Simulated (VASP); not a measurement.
A run of VASP 6.6.1 is set up as follows.

Contents of INCAR:

```
PREC     = Accurate       # precision mode
ENCUT    = 520            # plane-wave cutoff, eV
EDIFF    = 1E-7           # SCF threshold, eV
ISMEAR   = -1             # smearing method
SIGMA    = 0.1            # smearing width, eV
LREAL    = False          # projectors in reciprocal space
LASPH    = True           # aspherical terms in the spheres
NELM     = 100            # most SCF steps
ALGO     = Normal         # electronic algorithm
ISIF     = 2              # what is computed and relaxed
LWAVE    = False          # write WAVECAR
LCHARG   = True           # write CHGCAR
GGA      = B5             # functional
ALDAX    = 1.0          
AGGAX    = 1.0          
AGGAC    = 1.0          
ALDAC    = 0.0          
LELF     = True           # ELF
LVHAR    = True         
NBANDS   = 12             # bands
```

KPOINTS

```
regular mesh
0
Gamma
  15 15 15
```

POSCAR

```
Cr
1.0
   -1.4396587864      1.4396587864      1.4396587864
    1.4396587864     -1.4396587864      1.4396587864
    1.4396587864      1.4396587864     -1.4396587864
Cr
1
Direct
    0.0000000000      0.0000000000      0.0000000000
```

Potentials or basis: VASP PAW PBE potentials, release 64 (Cr_pv).

Run with:

```bash
$ cat potpaw_PBE.64/Cr_pv/POTCAR > POTCAR
$ mpirun -np 1 vasp_std > vasp.out
```

**Question.** Estimate the pressure.

**Answer.** -0.2 GPa.

**Question.** Predict the band gap on the k mesh.

**Answer.** Zero (band 6 reaches 13.16 eV, above the bottom of band 7 at 10.07 eV).

Caveat: the PAW data sets were made with another functional, which shifts forces and pressure a little; the run has no spin polarisation. Spin polarisation is off, so any magnetic state and its effect on volume and gap are missing.

Cost: the BLYP single point behind this needed 9.4 s (wall time) on one MPI rank of Intel Xeon 6975P-C (Granite Rapids). The host was shared with other jobs.
